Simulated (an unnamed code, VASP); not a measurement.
# PbO: VASP beside the unnamed code

```
Pb O
1.0
     5.91492    0.00000    0.00000
     0.00000    5.51227    0.00000
     0.00000    0.00000    4.77441
Pb O
4 4
Direct
  0.76900 0.51400 0.25000
  0.23100 0.48600 0.75000
  0.76900 0.98600 0.75000
  0.23100 0.01400 0.25000
  0.13200 0.58200 0.25000
  0.86800 0.41800 0.75000
  0.13200 0.91800 0.75000
  0.86800 0.08200 0.25000
```

Alike in both runs: task single point; functional PBE; k mesh 5 × 5 × 6; occupations fermi-dirac, width 0.05 eV; no spin polarisation.

|  | VASP | unnamed code |
| --- | --- | --- |
| version | VASP 6.6.1 | unnamed code |
| potentials or method | VASP PAW PBE potentials, release 64 (Pb_d, O) | unnamed-code PAW |
| plane-wave cutoff (eV) | 520 | 420 |
| valence electrons in the cell | 80 | 80 |

The unnamed code gave:

| Quantity | Value |
| --- | --- |
| gap on the k mesh at the Fermi level (eV) | 1.95 |
| least direct gap on the mesh (eV) | 2.12 |
| pressure (GPa) | 0.6 |
| traceless stress, the component that is largest in VASP (GPa) | 3.64 |
| rms of the force components (eV/Å) | 0.490 |

Q: Estimate VASP's values.

A: gap on the k mesh at the Fermi level (eV): 1.94; least direct gap on the mesh (eV): 2.12; pressure (GPa): 0.7; traceless stress, the component that is largest in VASP (GPa): 3.80; rms of the force components (eV/Å): 0.497.

Atom by atom the forces differ by 0.021 eV/Å (rms over components).

Neither program's run includes spin-orbit coupling. Noted on the unnamed code's run: odd divisions of the mesh miss points on the zone boundary, where band edges often lie, so the gap on the mesh can be too wide.

Time and hardware:

|  | VASP | unnamed code |
| --- | --- | --- |
| wall time | not given | 4.1 s |
| run on | 1 core | 4 threads |
| processor | Intel Xeon 8259CL | Arm Neoverse V1 |
| launch command | `mpirun -np 1 vasp_std > vasp.out` | `dft run input.yaml --threads 4 --pin off --max-ram 11264MiB --backend cpu --events-out ev --progress --plain --runs-dir out` |

Each run was timed once on a shared host, so it is rough. A run may also have computed things that aren't shown. The unnamed code was a development build.
